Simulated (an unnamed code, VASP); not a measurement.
# Al3GaN4: VASP beside the unnamed code

```
Al Ga N
1.0
    -2.06124    2.06124    4.12766
     2.06124   -2.06124    4.12766
     2.06124    2.06124   -4.12766
Al Ga N
3 1 4
Direct
  0.00000 0.00000 0.00000
  0.25000 0.75000 0.50000
  0.75000 0.25000 0.50000
  0.50000 0.50000 0.00000
  0.75618 0.75618 0.00000
  0.24382 0.24382 0.00000
  0.50000 0.00000 0.50000
  0.00000 0.50000 0.50000
```

Alike in both runs: functional PBE; k mesh 10 × 10 × 10; occupations gaussian, width 0.02 eV; no spin polarisation.

The unnamed code relaxed the structure, and its values are those at the end. VASP's run is a single point on that final structure, the one shown.

|  | VASP | unnamed code |
| --- | --- | --- |
| version | VASP 6.6.1 | unnamed code |
| potentials or method | VASP PAW PBE potentials, release 64 (Al, Ga_d, N), cutoff 520 eV | scalar-relativistic, plane waves, PAW |
| valence electrons in the cell | 42 | 42 |

The unnamed code gave:

- gap on the k mesh at the Fermi level (eV): 2.28
- least direct gap on the mesh (eV): 2.89
- pressure (GPa): 0.0
- rms of the force components (eV/Å): 0.001

Question: What did VASP give for the same quantities?

Answer: gap on the k mesh at the Fermi level (eV): 2.27; least direct gap on the mesh (eV): 2.88; pressure (GPa): 0.0; rms of the force components (eV/Å): 0.010.

The functional is the same, so the differences come from potentials, cutoffs and numerics.

Run times:

|  | VASP | unnamed code |
| --- | --- | --- |
| wall time | not given | 36 s |
| run on | 1 core | 1 thread |
| processor | AMD EPYC 7R43 (Zen 3) | Intel Xeon at 2.7 GHz |
| launch command | `mpirun -np 1 vasp_std > vasp.out` | `dft run input.yaml --threads 1 --pin off --max-ram 2560MiB --backend cpu --events-out ev --progress --plain --runs-dir out` |

Each time is that of a single run on a shared host, so it is rough. The unnamed code's time covers its whole relaxation, of 2 steps. The unnamed code was a development build. These times show the scale of the cost.
